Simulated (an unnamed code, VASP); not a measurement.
# One calculation of Ge, two programs

```
CELL_PARAMETERS angstrom
0.05658 2.85706 2.85706
2.85706 0.05658 2.85706
2.85706 2.85706 0.05658
ATOMIC_POSITIONS crystal
Ge 0.50000 0.50000 0.50000
Ge 0.75000 0.75000 0.75000
```

Change from the starting cell: equal xy, yz and zx shear strains of +2 %, crystal datasets.

Alike in both runs: task electric field gradients; functional PBEsol; k mesh 11 × 11 × 11; occupations fermi-dirac, width 0.05 eV; no spin polarisation.

|  | VASP | unnamed code |
| --- | --- | --- |
| version | VASP 6.6.1 | unnamed code |
| potentials or method | VASP PAW PBE potentials, release 64 (Ge_d), cutoff 520 eV | all-electron PAW with datasets made for the crystal, scalar-relativistic |

|  | VASP | unnamed code | unnamed code less VASP |
| --- | --- | --- | --- |
| pressure (GPa) | 0.7 | 0.8 | +0.08 |
| traceless stress, the component that is largest in VASP (GPa) | -1.59 | -1.60 | 0.000 |
| rms of the force components (eV/Å) | 0.155 | 0.156 | +0.0011 |
| size of Vzz on the site where it differs most (V/Å²) | 19.1 | 18.9 | -0.22 |

VASP's potentials were made for PBE, not for PBEsol. Atom by atom the forces differ by 0.001 eV/Å (rms over components). The unnamed code ran all-electron here, and VASP with PAW potentials.

Cost of the runs:

|  | VASP | unnamed code |
| --- | --- | --- |
| wall time | not given | 6.9 s |
| run on | 1 core | 1 thread |
| processor | AMD EPYC 7R13 (Zen 3) | Arm Neoverse V1 |
| launch command | `mpirun -np 1 vasp_std > vasp.out` | `dft run input.yaml --threads 1 --pin off --max-ram 3072MiB --backend cpu --events-out ev --progress --plain --runs-dir out` |

Each run was timed once on a host shared with other jobs, which can slow it. A run may also have computed things that aren't shown. The unnamed code was a development build.
